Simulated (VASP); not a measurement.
# WSe2 in VASP: single point with PBEsol+D4

Aim: the single point of WSe2 with PBEsol+D4.

Everything below comes from runs of VASP 6.6.1. Logs are shortened: lines on timing, memory, paths and dates and some standing lists are left out, and cuts for length are marked.

## 1. The cell of the first run

The cell holds a slab with vacuum, 3 atoms: a = 3.294 Å, b = 3.294 Å, c = 24.420 Å, α = 90.00°, β = 90.00°, γ = 120.00°.

## 2. Single point, PBEsol+D4

File INCAR:

```
  PREC = Accurate
  ENCUT = 400
  EDIFF = 1E-6
  ISMEAR = 0
  SIGMA = 0.04
  LREAL = False
  LASPH = True
  NELM = 120
  ALGO = Normal
  ISIF = 2
  LWAVE = False
  LCHARG = False
  LDIPOL = True
  IDIPOL = 3
  DIPOL = 0.5 0.5 0.385
  GGA = PS
  IVDW = 13
  NBANDS = 20
  GGA_COMPAT = False
  NELMDL = -8
```

File KPOINTS:

```
regular mesh
0
Gamma
  12 12 1
```

File POSCAR:

```
WSe2
1.0
    3.2936231415      0.0000000000      0.0000000000
   -1.6468115707      2.8523613110      0.0000000000
    0.0000000000      0.0000000000     24.4200000000
Se W
2 1
Direct
    0.6666666667      0.3333333333      0.3170682507
    0.6666666667      0.3333333333      0.4530584022
    0.3333333333      0.6666666667      0.3851715097
```

Potentials or basis: VASP PAW PBE potentials, release 64 (Se, W_sv).

Started as:

```bash
$ cat potpaw_PBE.64/Se/POTCAR potpaw_PBE.64/W_sv/POTCAR > POTCAR
$ mpirun -np 1 vasp_std > vasp.out
```

OUTCAR:

```text
PREC = Accurate
   ENCUT = 400
   EDIFF = 1E-6
   ISMEAR = 0
   LREAL = False
   LASPH = True
   NELM = 120
   ISIF = 2
   GGA = PS
   IVDW = 13
   NELMDL = -8

 ion  position               nearest neighbor table
   1  0.667  0.333  0.317-   3 2.53   3 2.53   3 2.53
   2  0.667  0.333  0.453-   3 2.52   3 2.52   3 2.52
   3  0.333  0.667  0.385-   2 2.52   2 2.52   2 2.52   1 2.53   1 2.53   1 2.53

  LATTYP: Found a hexagonal cell.
 ALAT       =     3.2936231415
 C/A-ratio  =     7.4143273079

  Lattice vectors:

 A1 = (   3.2936231415,   0.0000000000,   0.0000000000)
 A2 = (  -1.6468115707,   2.8523613110,   0.0000000000)
 A3 = (   0.0000000000,   0.0000000000,  24.4200000000)

Analysis of symmetry for initial positions (statically):
=====================================================================
 Subroutine PRICEL returns:
 Original cell was already a primitive cell.

 Routine SETGRP: Setting up the symmetry group for a
 hexagonal supercell.

 Subroutine GETGRP returns: Found  6 space group operations
 (whereof  6 operations were pure point group operations)
 out of a pool of 24 trial point group operations.

The static configuration has the point symmetry C_3v.

Analysis of symmetry for dynamics (positions and initial velocities):
=====================================================================
 Subroutine PRICEL returns:
 Original cell was already a primitive cell.

 Routine SETGRP: Setting up the symmetry group for a
 hexagonal supercell.

 Subroutine GETGRP returns: Found  6 space group operations
 (whereof  6 operations were pure point group operations)
 out of a pool of 24 trial point group operations.

The dynamic configuration has the point symmetry C_3v.

 Subroutine INISYM returns: Found  6 space group operations
 (whereof  6 operations are pure point group operations),
 and found     1 'primitive' translations

----------------------------------------------------------------------------------------

                                     Primitive cell

  volume of cell :     229.4162

  direct lattice vectors                    reciprocal lattice vectors
     3.293623141  0.000000000  0.000000000     0.303617007  0.175293361  0.000000000
    -1.646811571  2.852361311  0.000000000     0.000000000  0.350586721  0.000000000
     0.000000000  0.000000000 24.420000000     0.000000000  0.000000000  0.040950041

  length of vectors
     3.293623141  3.293623141 24.420000000     0.350586721  0.350586721  0.040950041

  position of ions in fractional coordinates (direct lattice)
     0.666666667  0.333333333  0.317068251
[... 75 lines left out ...]
   LREAL  =      F    real-space projection
[... 7 lines left out ...]
   TEBEG  =    0.0;   TEEND  =   0.0 temperature during run
   PSTRESS=    0.0 pullay stress
   NELECT =      26.0000    total number of electrons
   NUPDOWN=      -1.0000    fix difference up-down
   EMIN   =  10.00;   EMAX   =-10.00  energy-range for DOS
   EFERMI =   0.00;   METHOD = LEGACY
   ISMEAR =     0;   SIGMA  =   0.04  broadening in eV -4-tet -1-fermi 0-gaus
   EFERMI_NEDOS =   21; number of points for ismear=-14 and -15
   IALGO  =     38    algorithm
   IMIX   =      4    mixing-type and parameters
     AMIX     =   0.40;   BMIX     =  1.00
     AMIX_MAG =   1.60;   BMIX_MAG =  1.00
  volume/ion in A,a.u.               =      76.47       516.06
  Fermi-wavevector in a.u.,A,eV,Ry     =   0.792242  1.497120  8.539663  0.627648
  Thomas-Fermi vector in A             =   1.897942
   LORBIT       =      0    0 simple, 1 ext, 2 COOP (PROOUT), +10 PAW based schemes
   GGA     = PS    functional components
   LHFCALC =     F    Hartree Fock is set to
   AEXX    =    0.0000 exact exchange contribution
   IVDW    =    13    specifies the selected vdW correction
   LEPSILON=     F    determine dielectric tensor
   LRPA    =     F    only Hartree local field effects (RPA)
 non-spin polarized calculation
 Gauss-broadening in eV      SIGMA  =   0.04
  energy-cutoff  :      400.00
  volume of cell :      229.42
 maximum number of plane-waves:      4213
 NGX is ok and might be reduce to    24
   NGX = 11   NGY = 11   NGZ = 79

 dipolmoment           0.000000      0.000000     -0.000000 electrons x Angstroem

 number of electron      25.9999996 magnetization

 dipolmoment           0.000000      0.000000      0.000256 electrons x Angstroem

 Free energy of the ion-electron system (eV)
  ---------------------------------------------------
  ext. energy  EPLUGINS =         0.00000000
  ---------------------------------------------------
  free energy    TOTEN  =       -23.22996082 eV

  energy without entropy =      -23.22996082  energy(sigma->0) =      -23.22996082

 E-fermi :  -2.0623     XC(G=0):  -3.2968

 val. band max:       -2.2633033287   @ k =   0.3333   0.3333   0.0000
 cond. band min:      -0.6767042377   @ k =   0.3333   0.3333   0.0000
 fundamental gap:      1.5865990910
 Fermi energy:        -2.0622756390

 k-point     1 :       0.0000    0.0000    0.0000
  band No.  band energies     occupation
      1     -76.2238      2.00000
      2     -40.4732      2.00000
      3     -40.3476      2.00000
      4     -40.3476      2.00000
      5     -17.1038      2.00000
      6     -15.7803      2.00000
[... 426 lines left out ...]
     19       4.2029      0.00000
     20       6.4612      0.00000

------------------------ aborting loop because EDIFF is reached ----------------------------------------

 vacuum level on the upper side and lower side of the slab       (xc-potential included)        -0.005        -0.010

  DFT-D4 for vdW energy calculation

  Edisp (eV):   -0.56898

  FORCE on cell =-STRESS in cart. coord.  units (eV):
  Direction    XX          YY          ZZ          XY          YZ          ZX
  --------------------------------------------------------------------------------------
  -------------------------------------------------------------------------------------
  Total      -1.01602    -1.01602     0.22980    -0.00000     0.00000     0.00000
  in kB      -7.09561    -7.09561     1.60487    -0.00000     0.00000     0.00000
  external pressure =       -4.20 kB  Pullay stress =        0.00 kB

 VOLUME and BASIS-vectors are now :
 -----------------------------------------------------------------------------
  energy-cutoff  :      400.00
  volume of cell :      229.42
      direct lattice vectors                 reciprocal lattice vectors
     3.293623141  0.000000000  0.000000000     0.303617007  0.175293361  0.000000000
    -1.646811571  2.852361311  0.000000000     0.000000000  0.350586721  0.000000000
     0.000000000  0.000000000 24.420000000     0.000000000  0.000000000  0.040950041

 POSITION                                       TOTAL-FORCE (eV/Angst)
 -----------------------------------------------------------------------------------
      1.64681      0.95079      7.74281         0.000000      0.000000     -0.036395
      1.64681      0.95079     11.06369         0.000000      0.000000      0.115392
     -0.00000      1.90157      9.40589        -0.000000      0.000000     -0.078997
 -----------------------------------------------------------------------------------
    total drift:                                0.000000     -0.000000     -0.000264

  FREE ENERGIE OF THE ION-ELECTRON SYSTEM (eV)
  ---------------------------------------------------
  free  energy   TOTEN  =       -23.7989435679 eV

  energy  without entropy=      -23.7989435679  energy(sigma->0) =      -23.79894357

 vacuum level on the upper side and lower side of the slab         2.865         2.861
```

Wall time 1.8 min (1 thread of Intel Xeon 8481C, shared host); peak memory 0.3 GiB.

What came out:

- Free energy: -23.7989 eV
- Largest force: 0.115 eV/Å
- Band gap on the k mesh: 1.59 eV
- Dispersion energy per atom: -0.190 eV

Forces on the atoms (eV/Å):
```
Se   0.000  0.000 -0.036
Se   0.000  0.000  0.115
W    0.000  0.000 -0.079
```

Caveat: the PAW data sets were made with another functional, which shifts forces and pressure a little; spin-orbit coupling is left out, which moves the levels of the heavy elements.
